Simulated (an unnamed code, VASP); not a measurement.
# Be2S3 in VASP and in the unnamed code

Contents of INCAR:

```
  PREC = Accurate
  ENCUT = 600
  EDIFF = 1E-6
  ISMEAR = 0
  SIGMA = 0.1
  LREAL = False
  LASPH = True
  NELM = 80
  ALGO = Normal
  ISIF = 3
  LWAVE = False
  LCHARG = False
  GGA = PE
  IBRION = 2
  NSW = 90
  EDIFFG = -0.04
```

The input KPOINTS:

```
regular mesh
0
Gamma
  4 4 6
```

File POSCAR:

```
Be2S3
1.0
    4.7633164494      0.0000000000      0.0000000000
    0.0000000000      4.9205842264      0.0000000000
    0.0000000000      0.0000000000      3.5791811161
Be S
2 3
Direct
    0.0000000000      0.0000000000      0.0000000000
    0.5000000000      0.5000000000      0.6666666667
    0.2649058138      0.0000000000      0.1958908734
    0.7350941862      0.0000000000      0.1958908734
    0.0000000000      0.5000000000      0.7500000000
```

Input for the unnamed code:

```yaml
crystal:
  lattice:
    - [4.7633164494, 0.0, 0.0]
    - [0.0, 4.9205842264, 0.0]
    - [0.0, 0.0, 3.5791811161]
  atoms:
    - { symbol: Be, position: [0.0, 0.0, 0.0] }
    - { symbol: Be, position: [0.5, 0.5, 0.6666666667] }
    - { symbol: S, position: [0.2649058138, 0.0, 0.1958908734] }
    - { symbol: S, position: [0.7350941862, 0.0, 0.1958908734] }
    - { symbol: S, position: [0.0, 0.5, 0.75] }
basis:
  ecutwfc: 420
kpoints:
  mp_grid: { grid: [4, 4, 6] }
hamiltonian:
  xc: pbe
scf:
  occupations: { method: gaussian, width: 0.1 }
  lower_state_search: "off"
output:
  forces: true
  stress: true
  eigenvalues: true
relax:
  adjacent_minimum: "off"
  f_tol: 0.04
  max_steps: 70
  cell: { stress_tol: 0.4 }
```

Alike in both runs: task relaxation of cell and atoms; functional PBE; k mesh 4 × 4 × 6; occupations gaussian, width 0.1 eV; no spin polarisation.

```csv
,VASP,unnamed code
version,VASP 6.6.1,unnamed code
potentials or method,"VASP PAW PBE potentials, release 64 (Be, S), cutoff 600 eV","scalar-relativistic, plane waves, PAW"
valence electrons in the cell,22,22
```

|  | VASP | unnamed code | unnamed code less VASP |
| --- | --- | --- | --- |
| gap on the k mesh at the Fermi level, each at its own relaxed structure (eV) | none | none | - |
| relaxed volume (Å³/atom) | 19.74 | 20.24 | +0.497 |
| relaxed length of the cell vector where the two differ most in proportion (Å) | 5.880 | 6.049 | +0.1691 |

A gap of «none» marks a metal or a gap that the smearing closes.

Noted on VASP's run: the volume moved by over 15 %.

How long it took:

|  | VASP | unnamed code |
| --- | --- | --- |
| wall time | not given | 94 s |
| run on | 1 core | 1 thread |
| processor | Intel Xeon 6975P-C (Granite Rapids) | Arm Neoverse V2 |
| launch command | `mpirun -np 1 vasp_std > vasp.out` | `dft run input.yaml --threads 1 --pin off --max-ram 2560MiB --backend cpu --events-out ev --progress --plain --runs-dir out` |

Each time is that of a single run on a host shared with other jobs, which can slow it. The unnamed code's time covers its whole relaxation, of 20 steps. The unnamed code was a development build. These times show the scale of the cost.
